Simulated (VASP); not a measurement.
Input of a VASP 6.6.1 run:

Contents of INCAR:

```
PREC = Accurate
ENCUT = 520
EDIFF = 1E-6
ISMEAR = 0
SIGMA = 0.2
LREAL = F
LASPH = T
NELM = 80
ALGO = Fast
ISIF = 2
LWAVE = F
LCHARG = T
GGA = PE
LELF = T
LVHAR = T
NBANDS = 68
```

File KPOINTS:

```
Automatic mesh
0
Gamma
  4 3 3
```

The input POSCAR:

```
TiTl2Te3
1.0
    0.0000000000      0.0000000000      6.8321729922
    8.1347239346      0.0000000000      0.0000000000
   -4.0673619673      7.0448775802      0.0000000000
Ti Tl Te
2 4 6
Direct
    0.0000000000      0.0000000000      1.0000000000
    0.5000000000      0.0000000000      1.0000000000
    0.0000000000      0.3333333333      0.6666666667
    0.5000000000      0.3333333333      0.6666666667
    0.5000000000      0.6666666667      0.3333333333
    0.0000000000      0.6666666667      0.3333333333
    0.2500000000      0.7245532241      0.7245532241
    0.7500000000      0.2754467759      0.2754467759
    0.7500000000      0.7245532241      1.0000000000
    0.2500000000      0.0000000000      0.2754467759
    0.2500000000      0.2754467759      1.0000000000
    0.7500000000      1.0000000000      0.7245532241
```

Potentials or basis: VASP PAW PBE potentials, release 64 (Ti_sv, Tl_d, Te).

The run is started by

```console
$ cat potpaw_PBE.64/Ti_sv/POTCAR potpaw_PBE.64/Tl_d/POTCAR potpaw_PBE.64/Te/POTCAR > POTCAR
$ mpirun -np 1 vasp_std > vasp.out
```

Predict the largest force.

0.031 eV/Å.

Estimate the pressure.

-0.1 GPa.

Predict the band gap on the k mesh.

zero (bands 56 and 57 overlap by 0.65 eV).

Stress tensor (GPa, compression positive):
```
-0.16  0.00  0.00
 0.00 -0.16  0.00
 0.00  0.00  0.06
```

Caveat: spin-orbit coupling is left out, which moves the levels of the heavy elements.

The PBE single point behind this (12 atoms in its input) needed 36 min of wall time on one MPI rank of virtual AMD Turin. The host was shared with other jobs, which can slow a run.
